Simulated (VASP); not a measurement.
# AlIn3Sb2N2 (P3m1) in VASP: relaxation of cell and atoms with PBE

Aim: the relaxation of cell and atoms of AlIn3Sb2N2 with PBE.

Everything below comes from runs of VASP 6.6.1. Logs are shortened: lines on timing, memory, paths and dates and some standing lists are left out, and cuts for length are marked.

## Step 1: The cell of the first run

The structure is trigonal, space group P3m1 (No. 156). The conventional cell has a = 3.335 Å, b = 3.335 Å, c = 16.740 Å, α = 90.00°, β = 90.00°, γ = 120.00°. Within 2.6 Å of Al (site symmetry 3m) lie 3 N at 1.93 Å. In (site symmetry 3m) has 6 In at 3.34 Å and 3 Sb at 3.42 Å and 3 N at 3.70 Å and 3 Al at 3.80 Å within 4.4 Å. In (site symmetry 3m) has 3 N at 2.32 Å and 3 Sb at 3.12 Å within 3.2 Å. Within 3.2 Å of In (site symmetry 3m) lie 3 N at 2.41 Å and 3 Sb at 3.03 Å. Within 4.3 Å of Sb (site symmetry 3m) lie 6 In at 3.12 to 3.42 Å and 6 Sb at 3.34 Å and 3 N at 4.22 Å. Within 4.0 Å of Sb (site symmetry 3m) lie 3 In at 3.03 Å and 6 Sb at 3.34 Å and 3 Al at 3.64 Å and 3 N at 3.75 Å. Within 2.6 Å of N (site symmetry 3m) lie 3 Al at 1.93 Å. N (site symmetry 3m) has 6 In at 2.32 to 2.41 Å within 3.1 Å.

The cell was generated, and may not be a known phase.

## Step 2: Relaxation of cell and atoms, PBE

Input file INCAR:

```
PREC     = Accurate       # precision mode
ENCUT    = 600            # plane-wave cutoff, eV
EDIFF    = 1E-6           # SCF threshold, eV
ISMEAR   = 0              # smearing method
SIGMA    = 0.1            # smearing width, eV
LREAL    = F              # projectors in reciprocal space
LASPH    = T              # aspherical terms in the spheres
NELM     = 60             # most SCF steps
ALGO     = Normal         # electronic algorithm
ISIF     = 3              # what is computed and relaxed
LWAVE    = F              # write WAVECAR
LCHARG   = F              # write CHGCAR
GGA      = PE             # functional
IBRION   = 2              # ionic algorithm
NSW      = 90             # ionic steps
EDIFFG   = -0.04          # ionic threshold
```

Input file KPOINTS:

```
Automatic mesh
0
Gamma
  6 6 1
```

Input file POSCAR:

```
AlIn3Sb2N2
1.0
    3.3350701306      0.0000000000      0.0000000000
   -1.6675350653      2.8882554565      0.0000000000
    0.0000000000      0.0000000000     16.7397992013
Al In Sb N
1 3 2 2
Direct
    0.0000000000      0.0000000000      0.5823931783
    0.6666666667      0.3333333333      0.3864989981
    0.6666666667      0.3333333333      0.0710171670
    0.0000000000      0.0000000000      0.9071532706
    0.0000000000      0.0000000000      0.2176295489
    0.6666666667      0.3333333333      0.7670184028
    0.3333333333      0.6666666667      0.5750237848
    0.3333333333      0.6666666667      0.9932656895
```

Potentials or basis: VASP PAW PBE potentials, release 64 (Al, In_d, Sb, N).

Launch:

```sh
$ cat potpaw_PBE.64/Al/POTCAR potpaw_PBE.64/In_d/POTCAR potpaw_PBE.64/Sb/POTCAR potpaw_PBE.64/N/POTCAR > POTCAR
$ mpirun -np 1 vasp_std > vasp.out
```

OUTCAR:

```text
PREC = Accurate
   ENCUT = 600
   EDIFF = 1E-6
   ISMEAR = 0
   LREAL = F
   LASPH = T
   NELM = 60
   ISIF = 3
   GGA = PE
   IBRION = 2
   NSW = 90
   EDIFFG = -0.04

 ion  position               nearest neighbor table
   1  0.000  0.000  0.582-   7 1.93   7 1.93   7 1.93
   2  0.667  0.333  0.386-   5 3.42   5 3.42   5 3.42
   3  0.667  0.333  0.071-   8 2.32   8 2.32   8 2.32   5 3.12   5 3.12   5 3.12   4 3.35   4 3.35
                             4 3.35
   4  0.000  0.000  0.907-   8 2.41   8 2.41   8 2.41   6 3.03   6 3.03   6 3.03   3 3.35   3 3.35
                             3 3.35
   5  0.000  0.000  0.218-   3 3.12   3 3.12   3 3.12   2 3.42   2 3.42   2 3.42
   6  0.667  0.333  0.767-   4 3.03   4 3.03   4 3.03
   7  0.333  0.667  0.575-   1 1.93   1 1.93   1 1.93
   8  0.333  0.667  0.993-   3 2.32   3 2.32   3 2.32   4 2.41   4 2.41   4 2.41

  LATTYP: Found a hexagonal cell.
 ALAT       =     3.3350701306
 C/A-ratio  =     5.0193244957

  Lattice vectors:

 A1 = (   3.3350701306,   0.0000000000,   0.0000000000)
 A2 = (  -1.6675350653,   2.8882554565,   0.0000000000)
 A3 = (   0.0000000000,   0.0000000000,  16.7397992013)

Analysis of symmetry for initial positions (statically):
=====================================================================
 Subroutine PRICEL returns:
 Original cell was already a primitive cell.

 Routine SETGRP: Setting up the symmetry group for a
 hexagonal supercell.

 Subroutine GETGRP returns: Found  6 space group operations
 (whereof  6 operations were pure point group operations)
 out of a pool of 24 trial point group operations.

The static configuration has the point symmetry C_3v.

Analysis of symmetry for dynamics (positions and initial velocities):
=====================================================================
 Subroutine PRICEL returns:
 Original cell was already a primitive cell.

 Routine SETGRP: Setting up the symmetry group for a
 hexagonal supercell.

 Subroutine GETGRP returns: Found  6 space group operations
 (whereof  6 operations were pure point group operations)
 out of a pool of 24 trial point group operations.

The dynamic configuration has the point symmetry C_3v.

 Subroutine INISYM returns: Found  6 space group operations
 (whereof  6 operations are pure point group operations),
 and found     1 'primitive' translations

----------------------------------------------------------------------------------------

                                     Primitive cell

  volume of cell :     161.2467

  direct lattice vectors                    reciprocal lattice vectors
     3.335070131  0.000000000  0.000000000     0.299843770  0.173114881  0.000000000
    -1.667535065  2.888255457  0.000000000     0.000000000  0.346229762  0.000000000
     0.000000000  0.000000000 16.739799201     0.000000000  0.000000000  0.059737873

  length of vectors
     3.335070131  3.335070131 16.739799201     0.346229762  0.346229762  0.059737873

  position of ions in fractional coordinates (direct lattice)
     0.000000000  0.000000000  0.582393178
     0.666666667  0.333333333  0.386498998
     0.666666667  0.333333333  0.071017167
     0.000000000  0.000000000  0.907153271
     0.000000000  0.000000000  0.217629549
     0.666666667  0.333333333  0.767018403
     0.333333333  0.666666667  0.575023785
     0.333333333  0.666666667  0.993265689

  ion indices of the primitive-cell ions
   primitive index   ion index
                 1           1
                 2           2
                 3           3
                 4           4
                 5           5
                 6           6
                 7           7
                 8           8

----------------------------------------------------------------------------------------

 KPOINTS: Automatic mesh

Automatic generation of k-mesh.
 Grid dimensions read from file:
 generate k-points for:    6    6    1

 Generating k-lattice:

  Cartesian coordinates                     Fractional coordinates (reciprocal lattice)
     0.049973962  0.028852480  0.000000000     0.166666667  0.000000000  0.000000000
     0.000000000  0.057704960  0.000000000     0.000000000  0.166666667  0.000000000
     0.000000000  0.000000000  0.059737873     0.000000000  0.000000000  1.000000000

  Length of vectors
     0.057704960  0.057704960  0.059737873

  Shift w.r.t. Gamma in fractional coordinates (k-lattice)
     0.000000000  0.000000000  0.000000000

 Subroutine IBZKPT returns following result:
 ===========================================

 Found      7 irreducible k-points:

 Following reciprocal coordinates:
            Coordinates               Weight
  0.000000  0.000000  0.000000      1.000000
  0.166667  0.000000  0.000000      6.000000
  0.333333 -0.000000  0.000000      6.000000
  0.500000  0.000000  0.000000      3.000000
  0.166667  0.166667  0.000000      6.000000
  0.333333  0.166667  0.000000     12.000000
  0.333333  0.333333  0.000000      2.000000
   k-points           NKPTS =      7   k-points in BZ     NKDIM =      7   number of bands    NBANDS=     37
   number of dos      NEDOS =    301   number of ions     NIONS =      8
   total plane-waves  NPLWV = 109760
   dimension x,y,z NGX =    28 NGY =   28 NGZ =  140
   dimension x,y,z NGXF=    56 NGYF=   56 NGZF=  280
   ions per type =               1   3   2   2
   NGX,Y,Z   is equivalent  to a cutoff of  13.96, 13.96, 13.90 a.u.
   NGXF,Y,Z  is equivalent  to a cutoff of  27.91, 27.91, 27.81 a.u.
 SYSTEM =  unknown system
   PREC   = accura    normal or accurate (medium, high low for compatibility)
   ISTART =      0    job   : 0-new  1-cont  2-samecut
   ICHARG =      2    charge: 1-file 2-atom 10-const
   ISPIN  =      1    spin polarized calculation?
   LNONCOLLINEAR =      F non collinear calculations
   LSORBIT =      F    spin-orbit coupling
   LASPH  =      T    aspherical Exc in radial PAW
   ENCUT  =  600.0 eV  44.10 Ry    6.64 a.u.   6.66  6.66 33.43*2*pi/ulx,y,z
   NELM   =     60;   NELMIN=  2; NELMDL= -5     # of ELM steps
   EDIFF  = 0.1E-05   stopping-criterion for ELM
   LREAL  =      F    real-space projection
   EDIFFG = -.4E-01   stopping-criterion for IOM
   NSW    =     90    number of steps for IOM
   IBRION =      2    ionic relax: 0-MD 1-quasi-New 2-CG
   NFREE  =      1    steps in history (QN), initial steepest desc. (CG)
   ISIF   =      3    stress and relaxation
   ISYM   =      2    0-nonsym 1-usesym 2-fastsym
   POTIM  = 0.5000    time-step for ionic-motion
   TEBEG  =    0.0;   TEEND  =   0.0 temperature during run
   PSTRESS=    0.0 pullay stress
   NELECT =      62.0000    total number of electrons
   NUPDOWN=      -1.0000    fix difference up-down
   EMIN   =  10.00;   EMAX   =-10.00  energy-range for DOS
   EFERMI =   0.00;   METHOD = LEGACY
   ISMEAR =     0;   SIGMA  =   0.10  broadening in eV -4-tet -1-fermi 0-gaus
   EFERMI_NEDOS =   21; number of points for ismear=-14 and -15
   IALGO  =     38    algorithm
   IMIX   =      4    mixing-type and parameters
     AMIX     =   0.40;   BMIX     =  1.00
     AMIX_MAG =   1.60;   BMIX_MAG =  1.00
  volume/ion in A,a.u.               =      20.16       136.02
  Fermi-wavevector in a.u.,A,eV,Ry     =   1.190443  2.249610 19.281545  1.417154
  Thomas-Fermi vector in A             =   2.326527
   LORBIT       =      0    0 simple, 1 ext, 2 COOP (PROOUT), +10 PAW based schemes
   GGA     = PE    functional components
   LHFCALC =     F    Hartree Fock is set to
   AEXX    =    0.0000 exact exchange contribution
   IVDW    =     0    specifies the selected vdW correction
   LEPSILON=     F    determine dielectric tensor
   LRPA    =     F    only Hartree local field effects (RPA)
 conjugate gradient relaxation of ions
 non-spin polarized calculation
 Gauss-broadening in eV      SIGMA  =   0.10
  energy-cutoff  :      600.00
  volume of cell :      161.25
 maximum number of plane-waves:      5419
 NGX is ok and might be reduce to    28

--------------------------------------- Ionic step        1  -------------------------------------------

 number of electron      62.0000002 magnetization

 Free energy of the ion-electron system (eV)
  ---------------------------------------------------
  ext. energy  EPLUGINS =         0.00000000
  ---------------------------------------------------
  free energy    TOTEN  =       -36.05572639 eV

  energy without entropy =      -36.04892006  energy(sigma->0) =      -36.05232323

------------------------ aborting loop because EDIFF is reached ----------------------------------------

  FORCE on cell =-STRESS in cart. coord.  units (eV):
  Direction    XX          YY          ZZ          XY          YZ          ZX
  --------------------------------------------------------------------------------------
  -------------------------------------------------------------------------------------
  Total       -0.6218382     -0.6218382      2.8785990      0.0000000      0.0000000      0.0000000
  in kB       -6.1787008     -6.1787008     28.6022990      0.0000000      0.0000000      0.0000000
  external PRESSURE =       5.4149658 kB  Pullay stress =       0.0000000 kB
[... 107 lines left out ...]
  FREE ENERGIE OF THE ION-ELECTRON SYSTEM (eV)
  ---------------------------------------------------
  free  energy   TOTEN  =       -36.1265609003 eV

  energy  without entropy=      -36.1148630500  energy(sigma->0) =      -36.12071198

[... ionic steps 4 to 22 ...]

--------------------------------------- Ionic step       23  -------------------------------------------

 number of electron      62.0000010 magnetization

------------------------ aborting loop because EDIFF is reached ----------------------------------------

  FORCE on cell =-STRESS in cart. coord.  units (eV):
  Direction    XX          YY          ZZ          XY          YZ          ZX
  --------------------------------------------------------------------------------------
  -------------------------------------------------------------------------------------
  Total        0.3373079      0.3373079      0.4701868      0.0000000      0.0000000      0.0000000
  in kB        3.2679865      3.2679865      4.5553746      0.0000000      0.0000000      0.0000000
  external PRESSURE =       3.6971159 kB  Pullay stress =       0.0000000 kB
[... 69 lines left out ...]
  energy  without entropy=      -36.1538596167  energy(sigma->0) =      -36.15911312

--------------------------------------- Ionic step       25  -------------------------------------------

 number of electron      62.0000008 magnetization

 Free energy of the ion-electron system (eV)
  ---------------------------------------------------
  ext. energy  EPLUGINS =         0.00000000
  ---------------------------------------------------
  free energy    TOTEN  =       -36.16503862 eV

  energy without entropy =      -36.15442785  energy(sigma->0) =      -36.15973324

 E-fermi :   7.3834     XC(G=0): -10.1692

 val. band max:        7.1844840212   @ k =   0.3333   0.1667   0.0000
 cond. band min:       7.3860445318   @ k =   0.1667   0.0000   0.0000
 fundamental gap:      0.2015605106
 Fermi energy:         7.3834184492

 k-point     1 :       0.0000    0.0000    0.0000
  band No.  band energies     occupation
      1      -8.2373      2.00000
      2      -7.5326      2.00000
      3      -7.5168      2.00000
      4      -7.5168      2.00000
      5      -7.5114      2.00000
      6      -7.4437      2.00000
[... 304 lines left out ...]
  FREE ENERGIE OF THE ION-ELECTRON SYSTEM (eV)
  ---------------------------------------------------
  free  energy   TOTEN  =       -36.1650386248 eV

  energy  without entropy=      -36.1544278493  energy(sigma->0) =      -36.15973324

 reached required accuracy - stopping structural energy minimisation
```

Run time: 20 min. Hardware: 1 thread of Intel Xeon 8259CL, shared host; peak memory 0.38 GiB.

What came out:

```
Free energy                           : -36.1650 eV
Relaxed volume                        : 20.75 Å³/atom
Relaxed cell                          : a = 3.315 Å, b = 3.315 Å, c = 17.444 Å, α = 90.00°, β = 90.00°, γ = 120.00°
Space group after relaxing (to 0.1 Å) : P3m1 (No. 156)
Energy gained by relaxing             : 13.7 meV/atom
Ionic steps                           : 25
Pressure after relaxing               : 0.0 GPa
Largest force after relaxing          : 0.036 eV/Å
Band gap on the k mesh                : zero (bands 31 and 32 overlap by 3.17 eV)
```

Forces in eV/Å, atoms in the order of the input:
```
Al   0.000  0.000 -0.002
In   0.000  0.000  0.036
In   0.000  0.000 -0.016
In   0.000  0.000  0.025
Sb   0.000  0.000 -0.014
Sb   0.000  0.000  0.019
N    0.000  0.000 -0.020
N    0.000  0.000 -0.028
```

The path:
```
step  energy change (eV)  largest force (eV/Å)  pressure (GPa)  volume (Å³)
   1              0.0000                0.5343            0.54       161.25
   2             -0.0631                0.2715            0.01       162.82
   3             -0.0708                0.2382           -0.18       163.62
   4             -0.0804                0.2257            0.04       163.20
   5             -0.0876                0.1854            0.46       162.46
   6             -0.0929                0.1431           -0.16       163.77
   7             -0.0929                0.1461           -0.24       163.93
   8             -0.0974                0.0990           -0.04       163.84
   9             -0.0985                0.1195            0.12       163.76
  10             -0.1002                0.0593            0.00       164.25
  11             -0.1006                0.0876           -0.20       164.99
  12             -0.1007                0.0787           -0.17       164.79
  13             -0.1020                0.0731           -0.04       164.65
  14             -0.1028                0.0671            0.11       164.50
  15             -0.1030                0.1092            0.41       164.19
  16             -0.1031                0.0847            0.29       164.33
  17             -0.1039                0.0740            0.24       164.46
  18             -0.1056                0.0758            0.10       164.86
  19             -0.1059                0.1430           -0.15       165.67
  20             -0.1063                0.0915           -0.09       165.34
  21             -0.1070                0.0835           -0.03       165.34
  22             -0.1083                0.0574            0.10       165.35
  23             -0.1078                0.0648            0.37       165.37
  24             -0.1086                0.0522            0.19       165.36
  25             -0.1093                0.0359           -0.02       166.02
```

Final structure:
```
Al In Sb N
1.0
     3.31509    0.00000    0.00000
    -1.65755    2.87096    0.00000
     0.00000    0.00000   17.44377
Al In Sb N
1 3 2 2
Direct
  0.00000 0.00000 0.57261
  0.66667 0.33333 0.37918
  0.66667 0.33333 0.07342
  0.00000 0.00000 0.91398
  0.00000 0.00000 0.22106
  0.66667 0.33333 0.77512
  0.33333 0.66667 0.57195
  0.33333 0.66667 0.99266
```

Caveat: the k points lie up to 0.36 Å⁻¹ apart in the final cell, too coarse for converged energies and pressures of a metal; spin-orbit coupling is left out, which moves the levels of the heavy elements.

The gap in the log of VASP goes by the Fermi energy; the results here count the filled bands.